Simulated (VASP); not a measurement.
A run of VASP 6.6.1 is set up as follows.

File INCAR:

```
SYSTEM = InAs
ALGO = Normal
EDIFF = 1E-6
ENCUT = 500
GGA = PE
GGA_COMPAT = .False.
ISIF = 2
ISMEAR = -1
LASPH = .True.
LCHARG = .True.
LELF = .True.
LREAL = .False.
LVHAR = .True.
LWAVE = .False.
NBANDS = 16
NELM = 120
PREC = Accurate
SIGMA = 0.02
```

The input KPOINTS:

```
k-points
0
Gamma
  10 10 10
  0 0 0
```

The input POSCAR:

```
InAs
1.0
    0.0000000000      2.8773040000      2.8773040000
    2.8773040000      0.0000000000      2.8773040000
    2.8773040000      2.8773040000      0.0000000000
In As
1 1
Direct
    0.5000000000      0.5000000000      0.5000000000
    0.0000000000      0.0000000000      0.0000000000
```

Potentials or basis: VASP PAW PBE potentials, release 64 (In_d, As).

Run with:

```console
$ cat potpaw_PBE.64/In_d/POTCAR potpaw_PBE.64/As/POTCAR > POTCAR
$ mpirun -np 1 vasp_std > vasp.out
```

Question: Predict the pressure.

Answer: -0.2 GPa.

Question: Estimate the band gap on the k mesh.

Answer: Zero (bands 9 and 10 overlap by 2.56 eV).

Caveat: spin-orbit coupling is left out, which moves the levels of the heavy elements.

Run time: the PBE single point behind this (2 atoms in its input) took 25 s (wall time) on one MPI rank of AMD EPYC 7R13 (Zen 3). The host was shared, so the time is rough.
